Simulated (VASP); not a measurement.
Runs of VASP 6.6.1 on BSe. The structure is that of space group F-43m (No. 216), or close to it. The cells are those of the table. The cell was generated, and may not be a known phase.

```tsv
task	cell	k mesh	gap on the mesh (eV)	pressure (GPa)	relaxed volume (Å³/atom)
single point	a = 3.523 Å, angles 60.0°, 2 atoms	20 × 20 × 20	none	(a)	-
single point	a = 3.499 Å, angles 60.0°, 2 atoms	6 × 6 × 6	none	-0.1	-
relaxation of cell and atoms	relaxed from a = 3.499 Å, angles 60.0°, 2 atoms	20 × 20 × 20	none	0.0	15.50
relaxation of cell and atoms	relaxed from a = 3.747 Å, angles 60.0°, 2 atoms	6 × 6 × 6	none	-0.4	(b)
single point	a = 3.747 Å, angles 60.0°, 2 atoms	6 × 6 × 6	none	-8.0	-
```

Alike in all rows: level PBE; potentials or basis VASP PAW PBE potentials, release 64 (B, Se); no spin polarisation; cutoff (eV) 500; smearing gaussian 0.1 eV.

Task: Fill in the values left out.

Result: (a) 0.2; (b) 15.20.

Caveats: some runs use coarse meshes; an odd number of electrons without spin polarisation forces a metal; a magnetic or distorted state may lie lower; the volume moved by over 15 % at a fixed basis, so the end points are rough (at least some runs); the cell stands under tension (at least some runs).

A k mesh can miss the band edges, and the runs leave out spin-orbit coupling on Se.

A gap of «none» marks levels without a gap at the run's occupations.

Wall times with 2 atoms in the input: PBE single point (3 runs), 11 to 78 s each; PBE cell relaxation (2 runs), 25 s to 2.1 min each. They ran on one MPI rank of Intel Xeon 8259CL. Launch command: `mpirun -np 1 vasp_std > vasp.out`. Each time covers all that its run computed. The hosts were shared with other jobs.
